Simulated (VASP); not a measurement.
# HoAlTe3 (P6/mmm) in VASP: a series of runs

Runs on HoAlTe3. Level: PBE. Tasks: single point.

Program: VASP 6.6.1. These are calculated values, not measurements. Logs are shortened: lines on timing, memory, paths and dates and some standing lists are left out, and cuts for length are marked.

## 1. The cell of the first run

It takes space group P6/mmm (No. 191, hexagonal). The conventional cell has a = 6.309 Å, b = 6.309 Å, c = 5.474 Å, α = 90.00°, β = 90.00°, γ = 120.00°. Within 3.6 Å of Ho (site symmetry 6/mmm) lie 2 Al at 2.74 Å. Al (site symmetry 6/mmm) has 2 Ho at 2.74 Å and 6 Te at 3.15 Å within 3.6 Å. Te (site symmetry mmm) has 2 Al at 3.15 Å and 4 Te at 3.15 Å and 4 Ho at 4.18 Å within 4.2 Å.

The cell was generated, and may not be a known phase.

## 2. Single point, PBE

File INCAR:

```
SYSTEM = HoAlTe3
  ALGO = Normal
  EDIFF = 1E-6
  ENCUT = 500
  GGA = PE
  GGA_COMPAT = .FALSE.
  ISIF = 2
  ISMEAR = 0
  LASPH = .TRUE.
  LCHARG = .TRUE.
  LELF = .TRUE.
  LMAXMIX = 6
  LREAL = .FALSE.
  LVHAR = .TRUE.
  LWAVE = .FALSE.
  NBANDS = 23
  NELM = 200
  PREC = Accurate
  SIGMA = 0.1
```

File KPOINTS:

```
k-points
0
G
  6 6 8
  0 0 0
```

File POSCAR:

```
HoAlTe3
1.0
    6.3089298412      0.0000000000      0.0000000000
   -3.1544649206      5.4636935132      0.0000000000
    0.0000000000      0.0000000000      5.4740319367
Ho Al Te
1 1 3
Direct
    0.0000000000      0.0000000000      0.0000000000
    0.0000000000      0.0000000000      0.5000000000
    0.5000000000      0.0000000000      0.5000000000
    0.0000000000      0.5000000000      0.5000000000
    0.5000000000      0.5000000000      0.5000000000
```

Potentials or basis: VASP PAW PBE potentials, release 64 (Ho_3, Al, Te), 4f in core.

Run with:

```
> cat potpaw_PBE.64/Ho_3/POTCAR potpaw_PBE.64/Al/POTCAR potpaw_PBE.64/Te/POTCAR > POTCAR
> mpirun -np 1 vasp_std > vasp.out
```

OUTCAR:

```text
SYSTEM = HoAlTe3
   EDIFF = 1E-6
   ENCUT = 500
   GGA = PE
   ISIF = 2
   ISMEAR = 0
   LASPH = .TRUE.
   LREAL = .FALSE.
   NELM = 200
   PREC = Accurate

 ion  position               nearest neighbor table
   1  0.000  0.000  0.000-   2 2.74   2 2.74
   2  0.000  0.000  0.500-   1 2.74   1 2.74   3 3.15   3 3.15   4 3.15   4 3.15   5 3.15   5 3.15

   3  0.500  0.000  0.500-   2 3.15   2 3.15   5 3.15   5 3.15   4 3.15   4 3.15
   4  0.000  0.500  0.500-   5 3.15   5 3.15   2 3.15   2 3.15   3 3.15   3 3.15
   5  0.500  0.500  0.500-   4 3.15   4 3.15   2 3.15   3 3.15   3 3.15   2 3.15

  LATTYP: Found a hexagonal cell.
 ALAT       =     6.3089298412
 C/A-ratio  =     0.8676641006

  Lattice vectors:

 A1 = (   6.3089298412,   0.0000000000,   0.0000000000)
 A2 = (  -3.1544649206,   5.4636935132,   0.0000000000)
 A3 = (   0.0000000000,   0.0000000000,   5.4740319367)

Analysis of symmetry for initial positions (statically):
=====================================================================
 Subroutine PRICEL returns:
 Original cell was already a primitive cell.

 Routine SETGRP: Setting up the symmetry group for a
 hexagonal supercell.

 Subroutine GETGRP returns: Found 24 space group operations
 (whereof 24 operations were pure point group operations)
 out of a pool of 24 trial point group operations.

The static configuration has the point symmetry D_6h.

Analysis of symmetry for dynamics (positions and initial velocities):
=====================================================================
 Subroutine PRICEL returns:
 Original cell was already a primitive cell.

 Routine SETGRP: Setting up the symmetry group for a
 hexagonal supercell.

 Subroutine GETGRP returns: Found 24 space group operations
 (whereof 24 operations were pure point group operations)
 out of a pool of 24 trial point group operations.

The dynamic configuration has the point symmetry D_6h.

 Subroutine INISYM returns: Found 24 space group operations
 (whereof 24 operations are pure point group operations),
 and found     1 'primitive' translations

----------------------------------------------------------------------------------------

                                     Primitive cell

  volume of cell :     188.6902

  direct lattice vectors                    reciprocal lattice vectors
     6.308929841  0.000000000  0.000000000     0.158505487  0.091513186  0.000000000
    -3.154464921  5.463693513  0.000000000     0.000000000  0.183026372  0.000000000
     0.000000000  0.000000000  5.474031937     0.000000000  0.000000000  0.182680703

  length of vectors
     6.308929841  6.308929841  5.474031937     0.183026372  0.183026372  0.182680703

  position of ions in fractional coordinates (direct lattice)
     0.000000000  0.000000000  0.000000000
     0.000000000  0.000000000  0.500000000
     0.500000000  0.000000000  0.500000000
     0.000000000  0.500000000  0.500000000
     0.500000000  0.500000000  0.500000000

  ion indices of the primitive-cell ions
   primitive index   ion index
                 1           1
                 2           2
                 3           3
                 4           4
                 5           5

----------------------------------------------------------------------------------------

 KPOINTS: k-points

Automatic generation of k-mesh.
 Grid dimensions read from file:
 generate k-points for:    6    6    8

 Generating k-lattice:

  Cartesian coordinates                     Fractional coordinates (reciprocal lattice)
     0.026417581  0.015252198  0.000000000     0.166666667  0.000000000  0.000000000
     0.000000000  0.030504395  0.000000000     0.000000000  0.166666667  0.000000000
     0.000000000  0.000000000  0.022835088     0.000000000  0.000000000  0.125000000

  Length of vectors
     0.030504395  0.030504395  0.022835088

  Shift w.r.t. Gamma in fractional coordinates (k-lattice)
     0.000000000  0.000000000  0.000000000

 Subroutine IBZKPT returns following result:
 ===========================================

 Found     35 irreducible k-points:

 Following reciprocal coordinates:
            Coordinates               Weight
  0.000000  0.000000  0.000000      1.000000
  0.166667 -0.000000  0.000000      6.000000
  0.333333 -0.000000  0.000000      6.000000
  0.500000 -0.000000  0.000000      3.000000
  0.166667  0.166667  0.000000      6.000000
  0.333333  0.166667  0.000000     12.000000
[... 16 lines left out ...]
  0.166667 -0.000000  0.375000     12.000000
  0.333333 -0.000000  0.375000     12.000000
 [... further k-points ...]
   k-points           NKPTS =     35   k-points in BZ     NKDIM =     35   number of bands    NBANDS=     23
   number of dos      NEDOS =    301   number of ions     NIONS =      5
   total plane-waves  NPLWV =  92160
   dimension x,y,z NGX =    48 NGY =   48 NGZ =   40
   dimension x,y,z NGXF=    96 NGYF=   96 NGZF=   80
   ions per type =               1   1   3
   NGX,Y,Z   is equivalent  to a cutoff of  12.65, 12.65, 12.15 a.u.
   NGXF,Y,Z  is equivalent  to a cutoff of  25.30, 25.30, 24.30 a.u.
 SYSTEM =  HoAlTe3
   PREC   = accura    normal or accurate (medium, high low for compatibility)
   ISTART =      0    job   : 0-new  1-cont  2-samecut
   ICHARG =      2    charge: 1-file 2-atom 10-const
   ISPIN  =      1    spin polarized calculation?
   LNONCOLLINEAR =      F non collinear calculations
   LSORBIT =      F    spin-orbit coupling
   LASPH  =      T    aspherical Exc in radial PAW
   ENCUT  =  500.0 eV  36.75 Ry    6.06 a.u.  11.50 11.50  9.98*2*pi/ulx,y,z
   NELM   =    200;   NELMIN=  2; NELMDL= -5     # of ELM steps
   EDIFF  = 0.1E-05   stopping-criterion for ELM
   LREAL  =      F    real-space projection
   EDIFFG = 0.1E-04   stopping-criterion for IOM
   NSW    =      0    number of steps for IOM
   IBRION =     -1    ionic relax: 0-MD 1-quasi-New 2-CG
   NFREE  =      0    steps in history (QN), initial steepest desc. (CG)
   ISIF   =      2    stress and relaxation
   ISYM   =      2    0-nonsym 1-usesym 2-fastsym
   POTIM  = 0.5000    time-step for ionic-motion
   TEBEG  =    0.0;   TEEND  =   0.0 temperature during run
   PSTRESS=    0.0 pullay stress
   NELECT =      30.0000    total number of electrons
   NUPDOWN=      -1.0000    fix difference up-down
   EMIN   =  10.00;   EMAX   =-10.00  energy-range for DOS
   EFERMI =   0.00;   METHOD = LEGACY
   ISMEAR =     0;   SIGMA  =   0.10  broadening in eV -4-tet -1-fermi 0-gaus
   EFERMI_NEDOS =   21; number of points for ismear=-14 and -15
   IALGO  =     38    algorithm
   IMIX   =      4    mixing-type and parameters
     AMIX     =   0.40;   BMIX     =  1.00
     AMIX_MAG =   1.60;   BMIX_MAG =  1.00
  volume/ion in A,a.u.               =      37.74       254.67
  Fermi-wavevector in a.u.,A,eV,Ry     =   0.886881  1.675963 10.701776  0.786558
  Thomas-Fermi vector in A             =   2.008106
   LORBIT       =      0    0 simple, 1 ext, 2 COOP (PROOUT), +10 PAW based schemes
   GGA     = PE    functional components
   LHFCALC =     F    Hartree Fock is set to
   AEXX    =    0.0000 exact exchange contribution
   IVDW    =     0    specifies the selected vdW correction
   LEPSILON=     F    determine dielectric tensor
   LRPA    =     F    only Hartree local field effects (RPA)
 non-spin polarized calculation
 Gauss-broadening in eV      SIGMA  =   0.10
  energy-cutoff  :      500.00
  volume of cell :      188.69
 maximum number of plane-waves:      4856
 NGX is ok and might be reduce to    48

 number of electron      30.0000000 magnetization

 Free energy of the ion-electron system (eV)
  ---------------------------------------------------
  ext. energy  EPLUGINS =         0.00000000
  ---------------------------------------------------
  free energy    TOTEN  =       -15.94252232 eV

  energy without entropy =      -15.93023364  energy(sigma->0) =      -15.93637798

 E-fermi :   3.9527     XC(G=0):  -8.1828

 val. band max:        3.9279450354   @ k =   0.1667   0.1667   0.0000
 cond. band min:       3.9565155239   @ k =   0.0000   0.0000   0.2500
 fundamental gap:      0.0285704885
 Fermi energy:         3.9526806641

 k-point     1 :       0.0000    0.0000    0.0000
  band No.  band energies     occupation
      1     -22.0702      2.00000
      2     -22.0702      2.00000
      3     -21.6551      2.00000
      4      -8.9422      2.00000
      5      -6.0347      2.00000
      6      -6.0347      2.00000
[... 15 lines left out ...]
     22       6.3637      0.00000
     23       7.2034      0.00000

 k-point     2 :       0.1667   -0.0000    0.0000
  band No.  band energies     occupation
      1     -22.0702      2.00000
      2     -22.0702      2.00000
      3     -21.6551      2.00000
      4      -8.8299      2.00000
      5      -6.3738      2.00000
      6      -6.0760      2.00000
[... 15 lines left out ...]
     22       6.2751      0.00000
     23       7.1427      0.00000

 k-point     3 :       0.3333   -0.0000    0.0000
  band No.  band energies     occupation
      1     -22.0704      2.00000
      2     -22.0702      2.00000
      3     -21.6551      2.00000
      4      -8.5142      2.00000
      5      -7.0523      2.00000
      6      -6.1535      2.00000
[... 15 lines left out ...]
     22       6.3454      0.00000
     23       6.4573      0.00000
[... 495 lines left out ...]
 k-point    23 :       0.1667   -0.0000    0.3750
  band No.  band energies     occupation
      1     -22.0701      2.00000
      2     -22.0701      2.00000
      3     -21.6610      2.00000
      4      -8.7920      2.00000
      5      -6.3526      2.00000
      6      -6.0566      2.00000
[... 15 lines left out ...]
     22       6.5127      0.00000
     23       7.1840      0.00000

 k-point    24 :       0.3333   -0.0000    0.3750
  band No.  band energies     occupation
      1     -22.0702      2.00000
      2     -22.0701      2.00000
      3     -21.6610      2.00000
      4      -8.4855      2.00000
      5      -7.0261      2.00000
      6      -6.1382      2.00000
[... 15 lines left out ...]
     22       6.6136      0.00000
     23       7.5410      0.00000

 [... further k-points ...]

------------------------ aborting loop because EDIFF is reached ----------------------------------------

  FORCE on cell =-STRESS in cart. coord.  units (eV):
  Direction    XX          YY          ZZ          XY          YZ          ZX
  --------------------------------------------------------------------------------------
  -------------------------------------------------------------------------------------
  Total       -0.0625741     -0.0625741      0.1035763      0.0000000      0.0000000      0.0000000
  in kB       -0.5313194     -0.5313194      0.8794715      0.0000000      0.0000000      0.0000000
  external PRESSURE =      -0.0610557 kB  Pullay stress =       0.0000000 kB

 VOLUME and BASIS-vectors are now :
 -----------------------------------------------------------------------------
  energy-cutoff  :      500.00
  volume of cell :      188.69
      direct lattice vectors                 reciprocal lattice vectors
     6.308929841  0.000000000  0.000000000     0.158505487  0.091513186  0.000000000
    -3.154464921  5.463693513  0.000000000     0.000000000  0.183026372  0.000000000
     0.000000000  0.000000000  5.474031937     0.000000000  0.000000000  0.182680703

 POSITION                                       TOTAL-FORCE (eV/Angst)
 -----------------------------------------------------------------------------------
      0.00000      0.00000      0.00000         0.000000      0.000000      0.000000
      0.00000      0.00000      2.73702        -0.000000      0.000000      0.000000
      3.15446      0.00000      2.73702         0.000000      0.000000      0.000000
     -1.57723      2.73185      2.73702         0.000000      0.000000      0.000000
      1.57723      2.73185      2.73702        -0.000000      0.000000      0.000000
 -----------------------------------------------------------------------------------
    total drift:                               -0.000000      0.000000     -0.000000

  FREE ENERGIE OF THE ION-ELECTRON SYSTEM (eV)
  ---------------------------------------------------
  free  energy   TOTEN  =       -15.9425223245 eV

  energy  without entropy=      -15.9302336366  energy(sigma->0) =      -15.93637798
```

It took 1.7 min on 1 thread of Intel Xeon 6975P-C (Granite Rapids), shared host; peak memory 0.37 GiB.

Results:

- Free energy: -15.9425 eV
- Pressure: 0.0 GPa
- Band gap on the k mesh: zero (bands 15 and 16 overlap by 1.68 eV)

Stress tensor (GPa, compression positive):
```
-0.05  0.00  0.00
 0.00 -0.05  0.00
 0.00  0.00  0.09
```

Levels at points of the mesh, in eV from the Fermi level:
```
           k point  band 13  band 14  band 15  band 16  band 17  band 18
(0.00, 0.00, 0.00)    -0.74    -0.39     0.39     0.39     1.08     1.08
(0.50, 0.00, 0.00)    -1.62    -1.21    -0.81     0.32     1.11     1.13
(0.00, 0.00, 0.50)    -1.43    -1.24     1.25     1.25     1.41     1.55
(0.50, 0.00, 0.50)    -1.62    -1.45    -1.42    -0.13     0.18     0.76
```

Caveat: spin-orbit coupling is left out, which moves the levels of the heavy elements; the 4f electrons are frozen in the core, so they carry no moment and show no levels. Spin polarisation is off, so any magnetic state and its effect on volume and gap are missing.

(Continued in part 2 of 2.)

The gap in the log of VASP goes by the Fermi energy; the results here count the filled bands.